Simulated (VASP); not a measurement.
**Si2B3: relaxation of cell and atoms with PBE**

Crystal: Si2B3.

```xyz
5
Lattice="3.0842 0.0000 0.0000 -1.5421 2.6710 0.0000 0.0000 0.0000 5.7662" Properties=species:S:1:pos:R:3 pbc="T T T"
Si    1.5421    0.8903    4.6922
Si    0.0000    1.7807    1.0741
B     0.0000    0.0000    0.0000
B     0.0000    1.7807    3.0348
B     1.5421    0.8903    2.7314
```

- Program: VASP 6.6.1
- Task: relaxation of cell and atoms
- Functional: PBE
- Potentials or basis: VASP PAW PBE potentials, release 64 (Si, B)
- Cutoff: 500 eV
- k mesh: 12 × 12 × 6
- Occupations: gaussian, width 0.1 eV
- Spin: no spin polarisation
- Dipole correction: no
- Further INCAR settings: ALGO = Normal; EDIFF = 1e-07; IBRION = 2; EDIFFG = -0.01; NSW = 100; ISIF = 3

```json
{
  "Relaxed volume": "9.45 Å³/atom",
  "Relaxed cell": "a = 3.070 Å, b = 3.070 Å, c = 5.785 Å, α = 90.00°, β = 90.00°, γ = 120.00°",
  "Space group after relaxing (to 0.1 Å)": "P-3m1 (No. 164)",
  "Energy gained by relaxing": "1.3 meV/atom",
  "Ionic steps": "11",
  "Pressure after relaxing": "0.0 GPa",
  "Largest force after relaxing": "0.005 eV/Å",
  "Band gap on the k mesh": "zero (an odd number of electrons rules out a gap without spin polarisation)"
}
```

Forces in eV/Å, atoms in the order of the input:
```
Si   0.000  0.000 -0.001
Si   0.000  0.000  0.001
B    0.000  0.000  0.000
B    0.000  0.000 -0.005
B    0.000  0.000  0.005
```

Stress tensor (GPa, compression positive):
```
 0.02  0.00  0.00
 0.00  0.02  0.00
 0.00  0.00 -0.06
```

Step by step:
| step | energy change (eV) | largest force (eV/Å) | pressure (GPa) | volume (Å³) |
| --- | --- | --- | --- | --- |
| 1 | 0.0000 | 0.1452 | -0.13 | 47.50 |
| 2 | -0.0044 | 0.1545 | -0.23 | 47.45 |
| 3 | -0.0045 | 0.1553 | -0.23 | 47.45 |
| 4 | -0.0055 | 0.1047 | 0.12 | 47.33 |
| 5 | -0.0057 | 0.0742 | 0.03 | 47.36 |
| 6 | -0.0061 | 0.0373 | -0.13 | 47.35 |
| 7 | -0.0062 | 0.0114 | -0.32 | 47.34 |
| 8 | -0.0063 | 0.0097 | 0.13 | 47.18 |
| 9 | -0.0063 | 0.0102 | -0.02 | 47.23 |
| 10 | -0.0063 | 0.0102 | -0.03 | 47.23 |
| 11 | -0.0063 | 0.0052 | -0.01 | 47.23 |

Final structure:
```
CELL_PARAMETERS angstrom
3.07042 0.00000 0.00000
-1.53521 2.65907 0.00000
0.00000 0.00000 5.78495
ATOMIC_POSITIONS crystal
Si 0.66667 0.33333 0.81069
Si 0.33333 0.66667 0.18931
B 0.00000 0.00000 0.00000
B 0.33333 0.66667 0.52893
B 0.66667 0.33333 0.47107
```

Levels at points of the mesh, in eV from the Fermi level:
```
           k point  band 6  band 7  band 8  band 9  band 10  band 11
(0.00, 0.00, 0.00)   -0.65    0.39    0.39    1.97     4.85     4.85
(0.50, 0.00, 0.00)   -5.86   -3.63   -1.52    0.82     1.26     3.02
(0.00, 0.00, 0.50)   -0.59    0.48    0.48    3.94     3.94     5.55
(0.50, 0.00, 0.50)   -3.07   -2.62   -2.56   -1.76    -0.59     2.28
```

Wall time 88 s on 1 thread of Intel(R) Xeon(R) 6975P-C (Granite Rapids), with other jobs on the host, peak memory 0.19 GiB.

Caveat: an odd number of electrons without spin polarisation forces a metal; a magnetic or distorted state may lie lower.
